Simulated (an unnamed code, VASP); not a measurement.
**Two plane-wave programs on CsI**

File POSCAR:

```
CsI
1.0
    4.6081171041      0.0000000000      0.0000000000
    0.0000000000      4.6081171041      0.0000000000
    0.0000000000      0.0000000000      4.6081171041
Cs I
1 1
Direct
    0.0000000000      0.0000000000      0.0000000000
    0.5000000000      0.5000000000      0.5000000000
```

INCAR.step1

```
ALGO     = Normal         # electronic algorithm
EDIFF    = 1E-5           # SCF threshold, eV
ENCUT    = 440            # plane-wave cutoff, eV
GGA      = PE             # functional
GGA_COMPAT= False        
ISIF     = 2              # what is computed and relaxed
ISMEAR   = 0              # smearing method
LASPH    = True           # aspherical terms in the spheres
LCHARG   = False          # write CHGCAR
LREAL    = False          # projectors in reciprocal space
LWAVE    = True           # write WAVECAR
NBANDS   = 15             # bands
NELM     = 120            # most SCF steps
PREC     = Accurate       # precision mode
SIGMA    = 0.01           # smearing width, eV
```

File INCAR.step2:

```
AEXX     = 0.25           # exact-exchange fraction
ALGO     = Normal         # electronic algorithm
EDIFF    = 1E-6           # SCF threshold, eV
ENCUT    = 440            # plane-wave cutoff, eV
GGA_COMPAT= False        
ISIF     = 2              # what is computed and relaxed
ISMEAR   = 0              # smearing method
ISTART   = 1            
LASPH    = True           # aspherical terms in the spheres
LCHARG   = False          # write CHGCAR
LHFCALC  = True           # exact exchange
LMIXTAU  = True         
LREAL    = False          # projectors in reciprocal space
LWAVE    = False          # write WAVECAR
METAGGA  = R2SCAN         # meta-GGA
NBANDS   = 15             # bands
NELM     = 120            # most SCF steps
PREC     = Accurate       # precision mode
PRECFOCK = Normal       
SIGMA    = 0.01           # smearing width, eV
```

File KPOINTS:

```
k-points
0
Gamma
  4 4 4
```

Input for the unnamed code:

```yaml
crystal:
  lattice:
    - [4.6081171041, 0.0, 0.0]
    - [0.0, 4.6081171041, 0.0]
    - [0.0, 0.0, 4.6081171041]
  atoms:
    - { symbol: Cs, position: [0.0, 0.0, 0.0] }
    - { symbol: I, position: [0.5, 0.5, 0.5] }
kpoints:
  mp_grid: { grid: [4, 4, 4] }
  band_path:
    path:
      - [0.0, 0.0, 0.0]
      - [0.0, 0.5, 0.0]
      - [0.5, 0.5, 0.0]
      - [0.5, 0.5, 0.5]
      - [0.0, 0.5, 0.5]
    npoints: 1
hamiltonian:
  xc: r2scan0
scf:
  occupations: { method: fixed }
  n_extra_bands: 4
output:
  forces: true
  stress: true
  eigenvalues: true
  write_density: true
  write_potential: true
  elf: true
  volumetric_format: npy
```

Alike in both runs: task single point; functional r2SCAN0; k mesh 4 × 4 × 4; no spin polarisation.

|  | VASP | unnamed code |
| --- | --- | --- |
| version | VASP 6.6.1 | unnamed code |
| potentials or method | VASP PAW PBE potentials, release 64 (Cs_sv, I) | plane waves, PAW |
| plane-wave cutoff (eV) | 440 | 500 |
| occupations | gaussian, width 0.01 eV | fixed |
| valence electrons in the cell | 16 | 26 |

```tsv
	VASP	unnamed code	unnamed code less VASP
gap on the k mesh at the Fermi level (eV)	5.87	5.87	+0.005
pressure (GPa)	-0.1	-0.1	+0.05
```

VASP's potentials were made for PBE, not for r2SCAN0. VASP's potentials hold 16 valence electrons a cell and the unnamed code's 26, so a difference there can come from the potentials and not from the codes. The unnamed code's warnings: stress exchange threshold loose, stress scf threshold loose.

Neither program's run includes spin-orbit coupling.

Cost of the runs:

|  | unnamed code | VASP |
| --- | --- | --- |
| wall time | 34 s | not given |
| run on | 4 threads | 1 core |
| processor | Arm Neoverse V1 | Intel Xeon Platinum 8375C (Ice Lake) |
| launch command | `dft run input.yaml --threads 4 --pin off --max-ram 7372MiB --backend cpu --events-out ev --progress --plain --runs-dir out` | `mpirun -np 1 vasp_std > vasp.out` |

Each time is that of a single run on a shared host, so it is rough. A time includes anything else that the run computed. The unnamed code was a development build.
